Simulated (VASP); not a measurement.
# Zn (P-1) in VASP: electric field gradients with PBEsol

Aim: the electric field gradients of Zn with PBEsol.

Everything below comes from runs of VASP 6.6.1. Logs are shortened: lines on timing, memory, paths and dates and some standing lists are left out, and cuts for length are marked.

## 1. The cell of the first run

The typed cell holds 2 atoms: a = 2.665 Å, b = 2.653 Å, c = 4.947 Å, α = 89.79°, β = 89.43°, γ = 119.57°.

## 2. Electric field gradients, PBEsol (equal xy, yz and zx shear strains of +1 %)

INCAR reads:

```
SYSTEM = Zn
PREC = Accurate
ENCUT = 520
EDIFF = 1E-8
ISMEAR = -1
SIGMA = 0.03
LREAL = .FALSE.
LASPH = .TRUE.
NELM = 60
ALGO = Normal
ISIF = 2
LWAVE = .FALSE.
LCHARG = .FALSE.
GGA = PS
LEFG = .TRUE.
NBANDS = 19
```

KPOINTS reads:

```
Automatic mesh
0
G
  18 18 8
  0 0 0
```

POSCAR reads:

```
Zn
1.0
    2.6647980532      0.0133239903      0.0133239903
   -1.3208601126      2.3011208149      0.0048769189
    0.0247335000      0.0247335000      4.9467000000
Zn
2
Direct
    0.3333333333      0.6666666667      0.2500000000
    0.6666666667      0.3333333333      0.7500000000
```

Potentials or basis: VASP PAW PBE potentials, release 64 (Zn).

The run is started by

```console
cat potpaw_PBE.64/Zn/POTCAR > POTCAR
mpirun -np 1 vasp_std > vasp.out
```

OUTCAR:

```text
SYSTEM = Zn
   PREC = Accurate
   ENCUT = 520
   EDIFF = 1E-8
   ISMEAR = -1
   LREAL = .FALSE.
   LASPH = .TRUE.
   NELM = 60
   ISIF = 2
   GGA = PS

 ion  position               nearest neighbor table
   1  0.333  0.667  0.250-   2 2.90   2 2.90   2 2.90   2 2.91   2 2.93   2 2.93
   2  0.667  0.333  0.750-   1 2.90   1 2.90   1 2.90   1 2.91   1 2.93   1 2.93

  LATTYP: Found a triclinic cell.
 ALAT       =     2.6764071472
 B/A-ratio  =     0.9913558883
 C/A-ratio  =     1.8483075982
 COS(alpha) =     0.0036852528
 COS(beta)  =     0.0136346634
 COS(gamma) =     0.5000188431

  Lattice vectors:

 A1 = (   1.3439379406,   2.3144448052,   0.0182009092)
 A2 = (  -1.3208601126,   2.3011208149,   0.0048769189)
 A3 = (   0.0247335000,   0.0247335000,   4.9467000000)

Analysis of symmetry for initial positions (statically):
=====================================================================
 Subroutine PRICEL returns:
 Original cell was already a primitive cell.

 Routine SETGRP: Setting up the symmetry group for a
 triclinic supercell.

 Subroutine GETGRP returns: Found  2 space group operations
 (whereof  2 operations were pure point group operations)
 out of a pool of  2 trial point group operations.

The static configuration has the point symmetry S_2 .

Analysis of symmetry for dynamics (positions and initial velocities):
=====================================================================
 Subroutine PRICEL returns:
 Original cell was already a primitive cell.

 Routine SETGRP: Setting up the symmetry group for a
 triclinic supercell.

 Subroutine GETGRP returns: Found  2 space group operations
 (whereof  2 operations were pure point group operations)
 out of a pool of  2 trial point group operations.

The dynamic configuration has the point symmetry S_2 .

 Subroutine INISYM returns: Found  2 space group operations
 (whereof  2 operations are pure point group operations),
 and found     1 'primitive' translations

----------------------------------------------------------------------------------------

                                     Primitive cell

  volume of cell :      30.4188

  direct lattice vectors                    reciprocal lattice vectors
     2.664798053  0.013323990  0.013323990     0.374203674  0.214801877 -0.002945028
    -1.320860113  2.301120815  0.004876919    -0.002155910  0.433337899 -0.002155910
     0.024733500  0.024733500  4.946700000    -0.001005796 -0.001005796  0.202165030

  length of vectors
     2.664864672  2.653271985  4.946823666     0.431482223  0.433348625  0.202170034

  position of ions in fractional coordinates (direct lattice)
     0.333333333  0.666666667  0.250000000
     0.666666667  0.333333333  0.750000000

  ion indices of the primitive-cell ions
   primitive index   ion index
                 1           1
                 2           2

----------------------------------------------------------------------------------------

 KPOINTS: Automatic mesh

Automatic generation of k-mesh.
 Grid dimensions read from file:
 generate k-points for:   18   18    8

 Generating k-lattice:

  Cartesian coordinates                     Fractional coordinates (reciprocal lattice)
     0.020789093  0.011933438 -0.000163613     0.055555556  0.000000000  0.000000000
    -0.000119773  0.024074328 -0.000119773    -0.000000000  0.055555556  0.000000000
    -0.000125725 -0.000125725  0.025270629    -0.000000000  0.000000000  0.125000000

  Length of vectors
     0.023971235  0.024074924  0.025271254

  Shift w.r.t. Gamma in fractional coordinates (k-lattice)
     0.000000000  0.000000000  0.000000000

 Subroutine IBZKPT returns following result:
 ===========================================

 Found   1300 irreducible k-points:

 Following reciprocal coordinates:
            Coordinates               Weight
  0.000000  0.000000  0.000000      1.000000
  0.055556 -0.000000  0.000000      2.000000
  0.111111 -0.000000  0.000000      2.000000
  0.166667 -0.000000 -0.000000      2.000000
  0.222222 -0.000000  0.000000      2.000000
  0.277778 -0.000000 -0.000000      2.000000
[... 16 lines left out ...]
 -0.333333  0.055556  0.000000      2.000000
 -0.277778  0.055556  0.000000      2.000000
 [... further k-points ...]
   k-points           NKPTS =   1300   k-points in BZ     NKDIM =   1300   number of bands    NBANDS=     19
   number of dos      NEDOS =    301   number of ions     NIONS =      2
   total plane-waves  NPLWV =  16000
   dimension x,y,z NGX =    20 NGY =   20 NGZ =   40
   dimension x,y,z NGXF=    40 NGYF=   40 NGZF=   80
   ions per type =               2
   NGX,Y,Z   is equivalent  to a cutoff of  12.48, 12.53, 13.44 a.u.
   NGXF,Y,Z  is equivalent  to a cutoff of  24.95, 25.06, 26.89 a.u.
 SYSTEM =  Zn
   PREC   = accura    normal or accurate (medium, high low for compatibility)
   ISTART =      0    job   : 0-new  1-cont  2-samecut
   ICHARG =      2    charge: 1-file 2-atom 10-const
   ISPIN  =      1    spin polarized calculation?
   LNONCOLLINEAR =      F non collinear calculations
   LSORBIT =      F    spin-orbit coupling
   LASPH  =      T    aspherical Exc in radial PAW
   ENCUT  =  520.0 eV  38.22 Ry    6.18 a.u.   4.95  4.93  9.20*2*pi/ulx,y,z
   NELM   =     60;   NELMIN=  2; NELMDL= -5     # of ELM steps
   EDIFF  = 0.1E-07   stopping-criterion for ELM
   LREAL  =      F    real-space projection
   EDIFFG = 0.1E-06   stopping-criterion for IOM
   NSW    =      0    number of steps for IOM
   IBRION =     -1    ionic relax: 0-MD 1-quasi-New 2-CG
   NFREE  =      0    steps in history (QN), initial steepest desc. (CG)
   ISIF   =      2    stress and relaxation
   ISYM   =      2    0-nonsym 1-usesym 2-fastsym
   POTIM  = 0.5000    time-step for ionic-motion
   TEBEG  =    0.0;   TEEND  =   0.0 temperature during run
   PSTRESS=    0.0 pullay stress
   NELECT =      24.0000    total number of electrons
   NUPDOWN=      -1.0000    fix difference up-down
   EMIN   =  10.00;   EMAX   =-10.00  energy-range for DOS
   EFERMI =   0.00;   METHOD = LEGACY
   ISMEAR =    -1;   SIGMA  =   0.03  broadening in eV -4-tet -1-fermi 0-gaus
   EFERMI_NEDOS =   21; number of points for ismear=-14 and -15
   IALGO  =     38    algorithm
   IMIX   =      4    mixing-type and parameters
     AMIX     =   0.40;   BMIX     =  1.00
     AMIX_MAG =   1.60;   BMIX_MAG =  1.00
  volume/ion in A,a.u.               =      15.21       102.64
  Fermi-wavevector in a.u.,A,eV,Ry     =   1.512741  2.858665 31.135356  2.288384
  Thomas-Fermi vector in A             =   2.622625
   LORBIT       =      0    0 simple, 1 ext, 2 COOP (PROOUT), +10 PAW based schemes
   GGA     = PS    functional components
   LHFCALC =     F    Hartree Fock is set to
   AEXX    =    0.0000 exact exchange contribution
   IVDW    =     0    specifies the selected vdW correction
   LEPSILON=     F    determine dielectric tensor
   LRPA    =     F    only Hartree local field effects (RPA)
 non-spin polarized calculation
  energy-cutoff  :      520.00
  volume of cell :       30.42
 maximum number of plane-waves:       847
   NGX =  9   NGY =  9   NGZ = 19

 number of electron      24.0000011 magnetization

 Free energy of the ion-electron system (eV)
  ---------------------------------------------------
  ext. energy  EPLUGINS =         0.00000000
  ---------------------------------------------------
  free energy    TOTEN  =        -3.13886204 eV

  energy without entropy =       -3.13746924  energy(sigma->0) =       -3.13816564

 E-fermi :   3.0719     XC(G=0): -11.7005

 val. band max:        3.0709648031   @ k =   0.2222   0.4444   0.2500
 cond. band min:       3.0749214876   @ k =   0.2778  -0.0556   0.1250
 fundamental gap:      0.0039566845
 Fermi energy:         3.0718667712

 k-point     1 :       0.0000    0.0000    0.0000
  band No.  band energies     occupation
      1      -7.4772      2.00000
      2      -5.6475      2.00000
      3      -4.9408      2.00000
      4      -4.7331      2.00000
      5      -4.6903      2.00000
      6      -4.6818      2.00000
[... 11 lines left out ...]
     18      21.8337      0.00000
     19      22.1122      0.00000

 k-point     2 :       0.0556   -0.0000    0.0000
  band No.  band energies     occupation
      1      -7.3864      2.00000
      2      -5.6077      2.00000
      3      -4.9320      2.00000
      4      -4.7400      2.00000
      5      -4.6897      2.00000
      6      -4.6705      2.00000
[... 476 lines left out ...]
 k-point    24 :      -0.2778    0.0556    0.0000
  band No.  band energies     occupation
      1      -5.7965      2.00000
      2      -5.2280      2.00000
      3      -4.8397      2.00000
      4      -4.8243      2.00000
      5      -4.7824      2.00000
      6      -4.5420      2.00000
[... 11 lines left out ...]
     18      19.0617      0.00000
     19      19.5939      0.00000

 [... further k-points ...]
[... 5 lines left out ...]
  --------------------------------------------------------------------------------------
  -------------------------------------------------------------------------------------
  Total       -1.0671122     -1.0644265     -0.7156195     -0.0373350     -0.0332746     -0.0331366
  in kB      -56.2054350    -56.0639812    -37.6921082     -1.9664554     -1.7525925     -1.7453270
  external PRESSURE =     -49.9871748 kB  Pullay stress =       0.0000000 kB

 VOLUME and BASIS-vectors are now :
 -----------------------------------------------------------------------------
  energy-cutoff  :      520.00
  volume of cell :       30.42
      direct lattice vectors                 reciprocal lattice vectors
     2.664798053  0.013323990  0.013323990     0.374203674  0.214801877 -0.002945028
    -1.320860113  2.301120815  0.004876919    -0.002155910  0.433337899 -0.002155910
     0.024733500  0.024733500  4.946700000    -0.001005796 -0.001005796  0.202165030

 POSITION                                       TOTAL-FORCE (eV/Angst)
 -----------------------------------------------------------------------------------
      0.01388      1.54471      1.24437         0.005728      0.000891      0.000139
      1.35480      0.79447      3.72053        -0.005728     -0.000891     -0.000139
 -----------------------------------------------------------------------------------
    total drift:                                0.000000     -0.000000      0.000000

  FREE ENERGIE OF THE ION-ELECTRON SYSTEM (eV)
  ---------------------------------------------------
  free  energy   TOTEN  =        -3.1388620434 eV

  energy  without entropy=       -3.1374692391  energy(sigma->0) =       -3.13816564

 Electric field gradients (V/A^2)
---------------------------------------------------------------------
 ion       V_xx      V_yy      V_zz      V_xy      V_xz      V_yz
---------------------------------------------------------------------
   1     -17.495   -17.672    35.167     1.462     0.419     0.393
   2     -17.495   -17.672    35.167     1.462     0.419     0.393
---------------------------------------------------------------------

 Electric field gradients after diagonalization (V/A^2)
 (convention: |V_zz| > |V_xx| > |V_yy|)
----------------------------------------------------------------------
 ion       V_xx      V_yy      V_zz     asymmetry (V_yy - V_xx)/ V_zz
----------------------------------------------------------------------
   1     -19.048   -16.125    35.173       0.083
   2     -19.048   -16.125    35.173       0.083
----------------------------------------------------------------------

           NMR quadrupolar parameters

 Cq : quadrupolar parameter    Cq=e*Q*V_zz/h
 eta: asymmetry parameters     (V_yy - V_xx)/ V_zz
 Q  : nuclear electric quadrupole moment in mb (millibarn)
----------------------------------------------------------------------
 ion       Cq(MHz)       eta       Q (mb)
----------------------------------------------------------------------
   1       0.085       0.083       1.000
   2       0.085       0.083       1.000
----------------------------------------------------------------------
```

Wall time 4.4 min (1 thread of Intel Xeon Platinum 8559C (Emerald Rapids), shared host); peak memory 0.65 GiB.

What came out:

```
Free energy                             : -3.1389 eV
Pressure                                : -5.0 GPa
Largest force                           : 0.006 eV/Å
Band gap on the k mesh                  : zero (bands 12 and 13 overlap by 4.68 eV)
Largest electric field gradient by atom : Zn +35.2 V/Å²
```

Forces on the atoms (eV/Å):
```
Zn   0.006  0.001  0.000
Zn  -0.006 -0.001  0.000
```

Electric field gradients, principal values (V/Å²):
| atom | least | middle | greatest (by size) |
| --- | --- | --- | --- |
| 1 Zn | -16.125 | -19.048 | 35.173 |
| 2 Zn | -16.125 | -19.048 | 35.173 |

Caveat: the cell differs from its parent crystal (equal xy, yz and zx shear strains of +1 %); the cell stands under tension; without QUAD_EFG the Cq values of the log hold for a quadrupole moment of 1 mb, not for the nuclei; the PAW data sets were made with another functional, which shifts forces and pressure a little.
